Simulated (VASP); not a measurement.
# SiGe (P-6m2) in VASP: notebook

SiGe is run at these levels: PBE; tasks: single point.

All numbers are computed with VASP 6.6.1; they aren't measurements. Logs are shortened: lines on timing, memory, paths and dates and some standing lists are left out, and cuts for length are marked.

## Step 1: The cell of the first run

It takes space group P-6m2 (No. 187, hexagonal). Conventional cell: a = 3.945 Å, b = 3.945 Å, c = 6.512 Å, α = 90.00°, β = 90.00°, γ = 120.00°. Ge (site symmetry 3m) has 3 Si at 2.42 Å and 1 Ge at 2.50 Å within 3.2 Å. Si (site symmetry 3m) has 1 Si at 2.38 Å and 3 Ge at 2.42 Å within 3.1 Å.

## Step 2: Single point, PBE

The input, INCAR:

```
SYSTEM = SiGe
PREC = Accurate
ENCUT = 500
EDIFF = 1E-6
ISMEAR = 0
SIGMA = 0.02
LREAL = .FALSE.
LASPH = .TRUE.
NELM = 120
ALGO = Normal
ISIF = 2
LWAVE = .FALSE.
LCHARG = .TRUE.
GGA = PE
LELF = .TRUE.
LVHAR = .TRUE.
NBANDS = 26
GGA_COMPAT = .FALSE.
```

The input, KPOINTS:

```
regular mesh
0
G
  12 12 6
  0 0 0
```

The input, POSCAR:

```
SiGe
1.0
    3.9453822847      0.0000000000      0.0000000000
   -1.9726911423      3.4168012862      0.0000000000
    0.0000000000      0.0000000000      6.5115407625
Ge Si
2 2
Direct
    0.3333333333      0.6666666667     -0.0048166457
    0.3333333333      0.6666666667      0.3788166457
    0.6666666667      0.3333333333      0.5042974366
    0.6666666667      0.3333333333      0.8697025634
```

Potentials or basis: VASP PAW PBE potentials, release 64 (Ge_d, Si).

Run with:

```
> cat potpaw_PBE.64/Ge_d/POTCAR potpaw_PBE.64/Si/POTCAR > POTCAR
> mpirun -np 1 vasp_std > vasp.out
```

OUTCAR:

```text
SYSTEM = SiGe
   PREC = Accurate
   ENCUT = 500
   EDIFF = 1E-6
   ISMEAR = 0
   LREAL = .FALSE.
   LASPH = .TRUE.
   NELM = 120
   ISIF = 2
   GGA = PE

 ion  position               nearest neighbor table
   1  0.333  0.667  0.995-   4 2.42   4 2.42   4 2.42   2 2.50
   2  0.333  0.667  0.379-   3 2.42   3 2.42   3 2.42   1 2.50
   3  0.667  0.333  0.504-   4 2.38   2 2.42   2 2.42   2 2.42
   4  0.667  0.333  0.870-   3 2.38   1 2.42   1 2.42   1 2.42

  LATTYP: Found a hexagonal cell.
 ALAT       =     3.9453822847
 C/A-ratio  =     1.6504207432

  Lattice vectors:

 A1 = (   3.9453822847,   0.0000000000,   0.0000000000)
 A2 = (  -1.9726911423,   3.4168012862,   0.0000000000)
 A3 = (   0.0000000000,   0.0000000000,   6.5115407625)

Analysis of symmetry for initial positions (statically):
=====================================================================
 Subroutine PRICEL returns:
 Original cell was already a primitive cell.

 Routine SETGRP: Setting up the symmetry group for a
 hexagonal supercell.

 Subroutine GETGRP returns: Found 12 space group operations
 (whereof  6 operations were pure point group operations)
 out of a pool of 24 trial point group operations.

The static configuration has the point symmetry C_3v.
 The point group associated with its full space group is D_3h.

Analysis of symmetry for dynamics (positions and initial velocities):
=====================================================================
 Subroutine PRICEL returns:
 Original cell was already a primitive cell.

 Routine SETGRP: Setting up the symmetry group for a
 hexagonal supercell.

 Subroutine GETGRP returns: Found 12 space group operations
 (whereof  6 operations were pure point group operations)
 out of a pool of 24 trial point group operations.

The dynamic configuration has the point symmetry C_3v.
 The point group associated with its full space group is D_3h.

 Subroutine INISYM returns: Found 12 space group operations
 (whereof  6 operations are pure point group operations),
 and found     1 'primitive' translations

----------------------------------------------------------------------------------------

                                     Primitive cell

  volume of cell :      87.7794

  direct lattice vectors                    reciprocal lattice vectors
     3.945382285  0.000000000  0.000000000     0.253460863  0.146335698  0.000000000
    -1.972691142  3.416801286  0.000000000     0.000000000  0.292671395  0.000000000
     0.000000000  0.000000000  6.511540763     0.000000000  0.000000000  0.153573484

  length of vectors
     3.945382285  3.945382285  6.511540763     0.292671395  0.292671395  0.153573484

  position of ions in fractional coordinates (direct lattice)
     0.333333333  0.666666667  0.995183354
     0.333333333  0.666666667  0.378816646
     0.666666667  0.333333333  0.504297437
     0.666666667  0.333333333  0.869702563

  ion indices of the primitive-cell ions
   primitive index   ion index
                 1           1
                 2           2
                 3           3
                 4           4

----------------------------------------------------------------------------------------

 KPOINTS: regular mesh

Automatic generation of k-mesh.
 Grid dimensions read from file:
 generate k-points for:   12   12    6

 Generating k-lattice:

  Cartesian coordinates                     Fractional coordinates (reciprocal lattice)
     0.021121739  0.012194641  0.000000000     0.083333333  0.000000000  0.000000000
     0.000000000  0.024389283  0.000000000     0.000000000  0.083333333  0.000000000
     0.000000000  0.000000000  0.025595581     0.000000000  0.000000000  0.166666667

  Length of vectors
     0.024389283  0.024389283  0.025595581

  Shift w.r.t. Gamma in fractional coordinates (k-lattice)
     0.000000000  0.000000000  0.000000000

 Subroutine IBZKPT returns following result:
 ===========================================

 Found     76 irreducible k-points:

 Following reciprocal coordinates:
            Coordinates               Weight
  0.000000  0.000000  0.000000      1.000000
  0.083333  0.000000  0.000000      6.000000
  0.166667  0.000000  0.000000      6.000000
  0.250000  0.000000  0.000000      6.000000
  0.333333 -0.000000  0.000000      6.000000
  0.416667  0.000000  0.000000      6.000000
[... 16 lines left out ...]
  0.250000  0.000000  0.166667     12.000000
  0.333333 -0.000000  0.166667     12.000000
 [... further k-points ...]
   k-points           NKPTS =     76   k-points in BZ     NKDIM =     76   number of bands    NBANDS=     26
   number of dos      NEDOS =    301   number of ions     NIONS =      4
   total plane-waves  NPLWV =  43200
   dimension x,y,z NGX =    30 NGY =   30 NGZ =   48
   dimension x,y,z NGXF=    60 NGYF=   60 NGZF=   96
   ions per type =               2   2
   NGX,Y,Z   is equivalent  to a cutoff of  12.64, 12.64, 12.25 a.u.
   NGXF,Y,Z  is equivalent  to a cutoff of  25.28, 25.28, 24.51 a.u.
 SYSTEM =  SiGe
   PREC   = accura    normal or accurate (medium, high low for compatibility)
   ISTART =      0    job   : 0-new  1-cont  2-samecut
   ICHARG =      2    charge: 1-file 2-atom 10-const
   ISPIN  =      1    spin polarized calculation?
   LNONCOLLINEAR =      F non collinear calculations
   LSORBIT =      F    spin-orbit coupling
   LASPH  =      T    aspherical Exc in radial PAW
   ENCUT  =  500.0 eV  36.75 Ry    6.06 a.u.   7.19  7.19 11.87*2*pi/ulx,y,z
   NELM   =    120;   NELMIN=  2; NELMDL= -5     # of ELM steps
   EDIFF  = 0.1E-05   stopping-criterion for ELM
   LREAL  =      F    real-space projection
   EDIFFG = 0.1E-04   stopping-criterion for IOM
   NSW    =      0    number of steps for IOM
   IBRION =     -1    ionic relax: 0-MD 1-quasi-New 2-CG
   NFREE  =      0    steps in history (QN), initial steepest desc. (CG)
   ISIF   =      2    stress and relaxation
   ISYM   =      2    0-nonsym 1-usesym 2-fastsym
   POTIM  = 0.5000    time-step for ionic-motion
   TEBEG  =    0.0;   TEEND  =   0.0 temperature during run
   PSTRESS=    0.0 pullay stress
   NELECT =      36.0000    total number of electrons
   NUPDOWN=      -1.0000    fix difference up-down
   EMIN   =  10.00;   EMAX   =-10.00  energy-range for DOS
   EFERMI =   0.00;   METHOD = LEGACY
   ISMEAR =     0;   SIGMA  =   0.02  broadening in eV -4-tet -1-fermi 0-gaus
   EFERMI_NEDOS =   21; number of points for ismear=-14 and -15
   IALGO  =     38    algorithm
   IMIX   =      4    mixing-type and parameters
     AMIX     =   0.40;   BMIX     =  1.00
     AMIX_MAG =   1.60;   BMIX_MAG =  1.00
  volume/ion in A,a.u.               =      21.94       148.09
  Fermi-wavevector in a.u.,A,eV,Ry     =   1.216311  2.298495 20.128644  1.479414
  Thomas-Fermi vector in A             =   2.351670
   LORBIT       =      0    0 simple, 1 ext, 2 COOP (PROOUT), +10 PAW based schemes
   GGA     = PE    functional components
   LHFCALC =     F    Hartree Fock is set to
   AEXX    =    0.0000 exact exchange contribution
   IVDW    =     0    specifies the selected vdW correction
   LEPSILON=     F    determine dielectric tensor
   LRPA    =     F    only Hartree local field effects (RPA)
 non-spin polarized calculation
 Gauss-broadening in eV      SIGMA  =   0.02
  energy-cutoff  :      500.00
  volume of cell :       87.78
 maximum number of plane-waves:      2250
 NGX is ok and might be reduce to    30
   NGX = 15   NGY = 15   NGZ = 23

 number of electron      36.0000037 magnetization

 Free energy of the ion-electron system (eV)
  ---------------------------------------------------
  ext. energy  EPLUGINS =         0.00000000
  ---------------------------------------------------
  free energy    TOTEN  =       -19.75626776 eV

  energy without entropy =      -19.75626776  energy(sigma->0) =      -19.75626776

 E-fermi :   5.4696     XC(G=0):  -9.5596

 val. band max:        5.2957456505   @ k =   0.0000   0.0000   0.0000
 cond. band min:       5.6522391597   @ k =   0.5000   0.0000   0.5000
 fundamental gap:      0.3564935093
 Fermi energy:         5.4695696981

 k-point     1 :       0.0000    0.0000    0.0000
  band No.  band energies     occupation
      1     -19.3817      2.00000
      2     -19.3022      2.00000
      3     -19.3022      2.00000
      4     -19.2603      2.00000
      5     -19.2603      2.00000
      6     -19.2570      2.00000
[... 18 lines left out ...]
     25       9.5807      0.00000
     26      11.8080      0.00000

 k-point     2 :       0.0833    0.0000    0.0000
  band No.  band energies     occupation
      1     -19.3814      2.00000
      2     -19.3025      2.00000
      3     -19.3022      2.00000
      4     -19.2603      2.00000
      5     -19.2597      2.00000
      6     -19.2571      2.00000
[... 18 lines left out ...]
     25       9.8831      0.00000
     26      11.2655      0.00000

 k-point     3 :       0.1667    0.0000    0.0000
  band No.  band energies     occupation
      1     -19.3807      2.00000
      2     -19.3033      2.00000
      3     -19.3022      2.00000
      4     -19.2605      2.00000
      5     -19.2582      2.00000
      6     -19.2575      2.00000
[... 18 lines left out ...]
     25      10.5161      0.00000
     26      10.6767      0.00000

 k-point     4 :       0.2500    0.0000    0.0000
  band No.  band energies     occupation
      1     -19.3796      2.00000
      2     -19.3044      2.00000
      3     -19.3023      2.00000
      4     -19.2608      2.00000
      5     -19.2579      2.00000
      6     -19.2562      2.00000
[... 18 lines left out ...]
     25      11.7647      0.00000
     26      11.7898      0.00000
[... 496 lines left out ...]
      1     -19.3801      2.00000
      2     -19.3031      2.00000
      3     -19.3020      2.00000
      4     -19.2605      2.00000
      5     -19.2582      2.00000
      6     -19.2575      2.00000
[... 18 lines left out ...]
     25      10.4738      0.00000
     26      10.9546      0.00000

 k-point    23 :       0.2500    0.0000    0.1667
  band No.  band energies     occupation
      1     -19.3791      2.00000
      2     -19.3042      2.00000
      3     -19.3021      2.00000
      4     -19.2608      2.00000
      5     -19.2580      2.00000
      6     -19.2561      2.00000
[... 18 lines left out ...]
     25      11.3944      0.00000
     26      11.5306      0.00000

 k-point    24 :       0.3333   -0.0000    0.1667
  band No.  band energies     occupation
      1     -19.3781      2.00000
      2     -19.3053      2.00000
      3     -19.3022      2.00000
      4     -19.2611      2.00000
      5     -19.2585      2.00000
      6     -19.2540      2.00000
[... 18 lines left out ...]
     25      12.1430      0.00000
     26      12.6603      0.00000

 [... further k-points ...]

------------------------ aborting loop because EDIFF is reached ----------------------------------------

  FORCE on cell =-STRESS in cart. coord.  units (eV):
  Direction    XX          YY          ZZ          XY          YZ          ZX
  --------------------------------------------------------------------------------------
  -------------------------------------------------------------------------------------
  Total       -0.0630039     -0.0630039     -0.0531816     -0.0000000      0.0000000     -0.0000000
  in kB       -1.1499670     -1.1499670     -0.9706879     -0.0000000      0.0000000     -0.0000000
  external PRESSURE =      -1.0902073 kB  Pullay stress =       0.0000000 kB

 VOLUME and BASIS-vectors are now :
 -----------------------------------------------------------------------------
  energy-cutoff  :      500.00
  volume of cell :       87.78
      direct lattice vectors                 reciprocal lattice vectors
     3.945382285  0.000000000  0.000000000     0.253460863  0.146335698  0.000000000
    -1.972691142  3.416801286  0.000000000     0.000000000  0.292671395  0.000000000
     0.000000000  0.000000000  6.511540763     0.000000000  0.000000000  0.153573484

 POSITION                                       TOTAL-FORCE (eV/Angst)
 -----------------------------------------------------------------------------------
     -0.00000      2.27787      6.48018         0.000000      0.000000     -0.004522
     -0.00000      2.27787      2.46668        -0.000000      0.000000      0.004522
      1.97269      1.13893      3.28375         0.000000     -0.000000     -0.002706
      1.97269      1.13893      5.66310         0.000000     -0.000000      0.002706
 -----------------------------------------------------------------------------------
    total drift:                                0.000001     -0.000000     -0.000154

  FREE ENERGIE OF THE ION-ELECTRON SYSTEM (eV)
  ---------------------------------------------------
  free  energy   TOTEN  =       -19.7562677594 eV

  energy  without entropy=      -19.7562677594  energy(sigma->0) =      -19.75626776
```

Wall time 2.2 min (1 thread of Intel Xeon (Emerald Rapids), shared host); peak memory 0.28 GiB.

Results:

| Item | Value |
| --- | --- |
| Free energy | -19.7563 eV |
| Pressure | -0.1 GPa |
| Largest force | 0.005 eV/Å |
| Band gap on the k mesh | 0.36 eV (least direct gap 0.44 eV) |

Forces on the atoms (eV/Å):
```
Ge   0.000  0.000 -0.005
Ge   0.000  0.000  0.005
Si   0.000  0.000 -0.003
Si   0.000  0.000  0.003
```

Caveat: semilocal functionals underestimate gaps, and a narrow one can read as zero. A k mesh can miss the band edges.

## Step 3: Single point, PBE

The input, INCAR:

```
PREC = Accurate
ENCUT = 500
EDIFF = 1E-6
ISMEAR = 0
SIGMA = 0.02
LREAL = F
LASPH = T
NELM = 120
ALGO = Normal
ISIF = 2
LWAVE = F
LCHARG = F
GGA = PE
NBANDS = 26
GGA_COMPAT = F
```

The input, KPOINTS:

```
Automatic mesh
0
Gamma
  12 12 6
```

POSCAR is that of step 2.

Potentials or basis: VASP PAW PBE potentials, release 64 (Ge_d, Si).

Run with:

```
> cat potpaw_PBE.64/Ge_d/POTCAR potpaw_PBE.64/Si/POTCAR > POTCAR
> mpirun -np 1 vasp_std > vasp.out
```

Wall time 2.2 min (1 thread of Intel Xeon (Emerald Rapids), shared host); peak memory 0.28 GiB.

It converged, with:

| Item | Value |
| --- | --- |
| Free energy | -19.7563 eV |
| Pressure | -0.1 GPa |
| Largest force | 0.005 eV/Å |
| Band gap on the k mesh | 0.36 eV (least direct gap 0.44 eV) |

Forces on the atoms (eV/Å):
```
Ge   0.000  0.000 -0.005
Ge   0.000  0.000  0.005
Si   0.000  0.000 -0.003
Si   0.000  0.000  0.003
```

Levels at points of the mesh, in eV from the valence-band top:
```
           k point  band 14  band 15  band 16  band 17  band 18  band 19  band 20  band 21  band 22  band 23
(0.00, 0.00, 0.00)    -1.53    -1.53    -0.37     0.00     0.00     0.44     1.24     2.06     2.06     2.64
(0.50, 0.00, 0.00)    -6.25    -4.56    -3.05    -2.86    -1.47     0.47     1.98     3.31     3.34     4.17
(0.00, 0.00, 0.50)    -4.15    -0.98    -0.98    -0.87    -0.87     1.11     1.19     2.89     2.89     3.33
(0.50, 0.00, 0.50)    -7.21    -2.71    -2.47    -2.37    -2.28     0.36     1.02     1.78     2.05     5.27
```

Caveat: semilocal functionals underestimate gaps, and a narrow one can read as zero. A k mesh can miss the band edges.
